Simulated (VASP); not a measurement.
Input of a VASP 6.6.1 run:

The input INCAR:

```
SYSTEM = KCl
PREC = Accurate ; ENCUT = 520
EDIFF = 1E-6 ; ISMEAR = 0
SIGMA = 0.05 ; LREAL = .False.
LASPH = .True. ; NELM = 80
ALGO = Normal ; ISIF = 2
LWAVE = .False. ; LCHARG = .False.
GGA = PS ; NBANDS = 24
```

File KPOINTS:

```
Automatic mesh
0
Gamma
  6 6 6
  0 0 0
```

Contents of POSCAR:

```
KCl
1.0
    0.0000000000     -3.1207041401     -3.1207041401
   -3.1207041401      0.0000000000     -3.1207041401
    3.1207041401      3.1207041401     -6.2414082803
K Cl
2 2
Direct
    0.4170805582      0.6115589886      0.4983729766
    0.0926815821      0.8851869646     -0.0016270234
    0.7446165996      0.7517944668      0.7517944668
    0.2446165996      0.2517944668      0.2517944668
```

Potentials or basis: VASP PAW PBE potentials, release 64 (K_sv, Cl).

The run is started by

```sh
$ cat potpaw_PBE.64/K_sv/POTCAR potpaw_PBE.64/Cl/POTCAR > POTCAR
$ mpirun -np 1 vasp_std > vasp.out
```

Q: Estimate the largest force.

A: 0.808 eV/Å.

Q: Predict the band gap on the k mesh.

A: 5.09 eV.

Q: What does it give for the pressure?

A: 1.7 GPa.

Forces in eV/Å, atoms in the order of the input:
```
K    0.677 -0.324  0.086
K   -0.629  0.502 -0.077
Cl  -0.022 -0.185 -0.012
Cl  -0.027  0.007  0.004
```

Caveat: the cell differs from its parent crystal (atoms displaced along several vibrational modes); the PAW data sets were made with another functional, which shifts forces and pressure a little. A k mesh can miss the band edges.

Run time: the PBEsol single point behind this (4 atoms in its input) took 6 min of wall time on one MPI rank of Intel Xeon Platinum 8375C (Ice Lake). The host was shared with other jobs, which can slow a run.
